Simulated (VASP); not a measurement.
# Cu (I4/mmm) in VASP: notebook, part 2 of 2

VASP 6.6.1. Earlier steps stand in the parts before.

**3. Single point, LDA (10.05 Å³/atom)**

INCAR

```
SYSTEM = Cu
PREC     = Accurate       ! precision mode
ENCUT    = 520            ! plane-wave cutoff, eV
EDIFF    = 1E-6           ! SCF threshold, eV
ISMEAR   = 0              ! smearing method
SIGMA    = 0.15           ! smearing width, eV
LREAL    = .FALSE.        ! projectors in reciprocal space
LASPH    = .TRUE.         ! aspherical terms in the spheres
NELM     = 100            ! most SCF steps
ALGO     = Normal         ! electronic algorithm
ISIF     = 2              ! what is computed and relaxed
LWAVE    = .FALSE.        ! write WAVECAR
LCHARG   = .TRUE.         ! write CHGCAR
GGA      = CA             ! functional
LELF     = .TRUE.         ! ELF
LVHAR    = .TRUE.       
NBANDS   = 12             ! bands
```

KPOINTS

```
regular mesh
0
G
  24 24 24
  0 0 0
```

POSCAR

```
Cu
1.0
   -1.3743712147      1.3743712147      1.3308036472
    1.3743712147     -1.3743712147      1.3308036472
    1.3743712147      1.3743712147     -1.3308036472
Cu
1
Direct
    0.0000000000      0.0000000000      0.0000000000
```

Potentials or basis: VASP PAW LDA potentials, release 64 (Cu).

On the command line:

```console
> cat potpaw_LDA.64/Cu/POTCAR > POTCAR
> mpirun -np 1 vasp_std > vasp.out
```

OUTCAR:

```text
SYSTEM = Cu
   PREC = Accurate
   ENCUT = 520
   EDIFF = 1E-6
   ISMEAR = 0
   LREAL = .FALSE.
   LASPH = .TRUE.
   NELM = 100
   ISIF = 2
   GGA = CA

 ion  position               nearest neighbor table
   1  0.000  0.000  0.000-

  LATTYP: Found a body centered tetragonal cell.
 ALAT       =     2.7487424294
 C/A-ratio  =     0.9683000000

  Lattice vectors:

 A1 = (  -1.3743712147,   1.3743712147,   1.3308036472)
 A2 = (   1.3743712147,  -1.3743712147,   1.3308036472)
 A3 = (   1.3743712147,   1.3743712147,  -1.3308036472)

Analysis of symmetry for initial positions (statically):
=====================================================================
 Subroutine PRICEL returns:
 Original cell was already a primitive cell.

 Routine SETGRP: Setting up the symmetry group for a
 body centered tetragonal supercell.

 Subroutine GETGRP returns: Found 16 space group operations
 (whereof 16 operations were pure point group operations)
 out of a pool of 16 trial point group operations.

The static configuration has the point symmetry D_4h.

Analysis of symmetry for dynamics (positions and initial velocities):
=====================================================================
 Subroutine PRICEL returns:
 Original cell was already a primitive cell.

 Routine SETGRP: Setting up the symmetry group for a
 body centered tetragonal supercell.

 Subroutine GETGRP returns: Found 16 space group operations
 (whereof 16 operations were pure point group operations)
 out of a pool of 16 trial point group operations.

The dynamic configuration has the point symmetry D_4h.

 Subroutine INISYM returns: Found 16 space group operations
 (whereof 16 operations are pure point group operations),
 and found     1 'primitive' translations

----------------------------------------------------------------------------------------

                                     Primitive cell

  volume of cell :      10.0550

  direct lattice vectors                    reciprocal lattice vectors
    -1.374371215  1.374371215  1.330803647     0.000000000  0.363802730  0.375712827
[... 115 lines left out ...]
 non-spin polarized calculation
 Gauss-broadening in eV      SIGMA  =   0.15
  energy-cutoff  :      520.00
  volume of cell :       10.05
 maximum number of plane-waves:       285
 NGX is ok and might be reduce to    18

 number of electron      10.9999989 magnetization

 Free energy of the ion-electron system (eV)
  ---------------------------------------------------
  ext. energy  EPLUGINS =         0.00000000
  ---------------------------------------------------
  free energy    TOTEN  =        -4.61584142 eV

  energy without entropy =       -4.61210679  energy(sigma->0) =       -4.61397411

 E-fermi :   9.5769     XC(G=0): -14.0727

 val. band max:        9.5762451108   @ k =   0.5000   0.2917   0.0833
 cond. band min:       9.5881440921   @ k =   0.5000   0.1250   0.0417
 fundamental gap:      0.0118989813
 Fermi energy:         9.5768534870

 k-point     1 :       0.0000    0.0000    0.0000
  band No.  band energies     occupation
      1      -1.0986      2.00000
      2       5.7177      2.00000
      3       5.8803      2.00000
      4       5.8803      2.00000
      5       7.0346      2.00000
      6       7.2076      2.00000
      7      35.9044      0.00000
      8      35.9044      0.00000
      9      36.7612      0.00000
     10      40.8062      0.00000
     11      41.5052      0.00000
     12      41.5155      0.00000
[... 331 lines left out ...]
 k-point    24 :       0.4583    0.0417    0.0000
  band No.  band energies     occupation
      1       3.4912      2.00000
      2       4.8536      2.00000
      3       7.0693      2.00000
      4       7.2603      2.00000
      5       7.8277      2.00000
      6       8.9247      2.00000
      7      15.0908      0.00000
      8      27.5872      0.00000
      9      28.5176      0.00000
     10      33.2320      0.00000
     11      36.9317      0.00000
     12      45.6377      0.00000

 [... further k-points ...]

------------------------ aborting loop because EDIFF is reached ----------------------------------------

  FORCE on cell =-STRESS in cart. coord.  units (eV):
  Direction    XX          YY          ZZ          XY          YZ          ZX
  --------------------------------------------------------------------------------------
  -------------------------------------------------------------------------------------
  Total        1.2518275      1.2518275      1.2562565      0.0000000     -0.0000000      0.0000000
  in kB      199.4678964    199.4678964    200.1736157      0.0000000     -0.0000000      0.0000000
  external PRESSURE =     199.7031361 kB  Pullay stress =       0.0000000 kB

 VOLUME and BASIS-vectors are now :
 -----------------------------------------------------------------------------
  energy-cutoff  :      520.00
  volume of cell :       10.05
      direct lattice vectors                 reciprocal lattice vectors
    -1.374371215  1.374371215  1.330803647     0.000000000  0.363802730  0.375712827
     1.374371215 -1.374371215  1.330803647     0.363802730  0.000000000  0.375712827
     1.374371215  1.374371215 -1.330803647     0.363802730  0.363802730  0.000000000

 POSITION                                       TOTAL-FORCE (eV/Angst)
 -----------------------------------------------------------------------------------
      0.00000      0.00000      0.00000         0.000000      0.000000     -0.000000
 -----------------------------------------------------------------------------------
    total drift:                                0.000000     -0.000000      0.000000

  FREE ENERGIE OF THE ION-ELECTRON SYSTEM (eV)
  ---------------------------------------------------
  free  energy   TOTEN  =        -4.6158414246 eV

  energy  without entropy=       -4.6121067892  energy(sigma->0) =       -4.61397411
```

stdout:

```text
POSCAR found type information on POSCAR Cu
 POSCAR found :  1 types and       1 ions
 scaLAPACK will be used
 LDA part: xc-table for (Slater(with rela. corr.)+CA(PZ))
 , standard interpolation
 POSCAR, INCAR and KPOINTS ok, starting setup
 FFT: planning ... GRIDC
 FFT: planning ... GRID_SOFT
 FFT: planning ... GRID
 WAVECAR not read
 entering main loop
```

It took 74 s on 1 thread of AMD EPYC 7R13 (Zen 3), shared host; peak memory 0.19 GiB.

Results:

- Free energy: -4.6158 eV
- Pressure: 20.0 GPa
- Band gap on the k mesh: zero (an odd number of electrons rules out a gap without spin polarisation)

Caveat: the cell stands under pressure.
